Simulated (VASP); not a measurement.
# Ge: single point with PBE

Ge:

```
Ge
1.0
     0.00000    2.88078    2.88078
     2.88078    0.00000    2.88078
     2.88078    2.88078    0.00000
Ge
2
Direct
  0.00000 0.00000 0.00000
  0.25000 0.25000 0.25000
```

| Property | Result |
| --- | --- |
| Program | VASP 6.6.1 |
| Task | single point |
| Functional | PBE |
| Potentials or basis | VASP PAW PBE potentials, release 64 (Ge_d) |
| Cutoff | 500 eV |
| k mesh | 12 × 12 × 12 |
| Occupations | gaussian, width 0.1 eV |
| Spin | no spin polarisation |

```yaml
Pressure: -0.1 GPa
Band_gap_on_the_k_mesh: zero (filled and empty bands touch)
```

Levels at points of the mesh, in eV from the Fermi level:
| k point | band 12 | band 13 | band 14 | band 15 | band 16 | band 17 |
| --- | --- | --- | --- | --- | --- | --- |
| (0.00, 0.00, 0.00) | -0.43 | 0.02 | 0.02 | 0.02 | 2.55 | 2.55 |
| (0.50, 0.00, 0.00) | -7.34 | -1.30 | -1.30 | 0.04 | 3.74 | 3.74 |
| (0.50, 0.50, 0.00) | -8.67 | -2.87 | -2.87 | 0.84 | 0.84 | 9.09 |

It took 79 s on 1 thread of Intel(R) Xeon(R) Processor (Emerald Rapids) (shared host), peak memory 0.2 GiB.

Caveat: semilocal functionals underestimate gaps, and a narrow one can read as zero.
